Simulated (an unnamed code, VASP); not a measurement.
One calculation of Bi, two programs

The input POSCAR:

```
Bi
1.0
    4.5954529501      0.0000000000      0.0000000000
    0.0000000000      4.4652136676      0.0000000000
   -0.3412975661      0.0000000000      6.4239379803
Bi
4
Direct
    0.2513749200      0.2500000000      0.7487333800
    0.7486250800      0.7500000000      0.2512666200
    0.2498876900      0.2500000000      0.2488803300
    0.7501123100      0.7500000000      0.7511196700
```

INCAR.step1

```
ALGO = Normal
EDIFF = 1E-4
ENCUT = 520
GGA = PE
ISMEAR = -1
LASPH = True
LCHARG = False
LREAL = False
LWAVE = True
NBANDS = 38
NELM = 80
PREC = Accurate
SIGMA = 0.05
```

Contents of INCAR.step2:

```
ALGO = Normal
EDIFF = 1E-6
ENCUT = 520
ISIF = 2
ISMEAR = -1
ISTART = 1
LASPH = True
LCHARG = True
LELF = True
LMIXTAU = True
LREAL = False
LVHAR = True
LWAVE = False
METAGGA = R2SCAN
NBANDS = 38
NELM = 80
PREC = Accurate
SIGMA = 0.05
```

KPOINTS

```
k-points
0
Gamma
  6 6 4
```

The input input.yaml:

```yaml
crystal:
  lattice:
    - [4.5954529501, 0.0, 0.0]
    - [0.0, 4.4652136676, 0.0]
    - [-0.3412975661, 0.0, 6.4239379803]
  atoms:
    - { symbol: Bi, position: [0.25137492, 0.25, 0.74873338] }
    - { symbol: Bi, position: [0.74862508, 0.75, 0.25126662] }
    - { symbol: Bi, position: [0.24988769, 0.25, 0.24888033] }
    - { symbol: Bi, position: [0.75011231, 0.75, 0.75111967] }
hamiltonian:
  xc: r2scan
  pseudopotentials: { kind: paw }
kpoints:
  mp_grid: { grid: [6, 6, 4] }
scf:
  occupations: { method: fermi_dirac, width: 0.05 }
output:
  forces: true
  stress: true
  eigenvalues: true
```

Alike in both runs: task single point; functional r2SCAN; k mesh 6 × 6 × 4; occupations fermi-dirac, width 0.05 eV; no spin polarisation.

|  | VASP | unnamed code |
| --- | --- | --- |
| version | VASP 6.6.1 | unnamed code |
| potentials or method | VASP PAW PBE potentials, release 64 (Bi_d) | unnamed-code PAW |
| plane-wave cutoff (eV) | 520 | 500 |
| valence electrons in the cell | 60 | 60 |

The unnamed code gave:

- gap on the k mesh at the Fermi level (eV): none
- pressure (GPa): 2.4
- traceless stress, the component that is largest in VASP (GPa): 1.00

Question: What did VASP give for the same quantities?

Answer: gap on the k mesh at the Fermi level (eV): none; pressure (GPa): 2.4; traceless stress, the component that is largest in VASP (GPa): 1.01.

VASP's potentials were made for PBE, not for r2SCAN. A gap of «none» marks a metal or a gap that the smearing closes. With one functional, cell and mesh, what is left measures potentials, basis and numerics.

Spin-orbit coupling is off throughout.

How long it took:

|  | VASP | unnamed code |
| --- | --- | --- |
| wall time | not given | 24 s |
| run on | 1 core | 2 threads |
| processor | virtual AMD Turin | Arm Neoverse V1 |
| launch command | `mpirun -np 1 vasp_std > vasp.out` | `dft run input.yaml --threads 2 --pin off --max-ram 5632MiB --backend cpu --events-out ev --progress --plain --runs-dir out` |

Each time is that of a single run on a host shared with other jobs, which can slow it. A time includes anything else that the run computed. The unnamed code was a development build. These times show the scale of the cost.
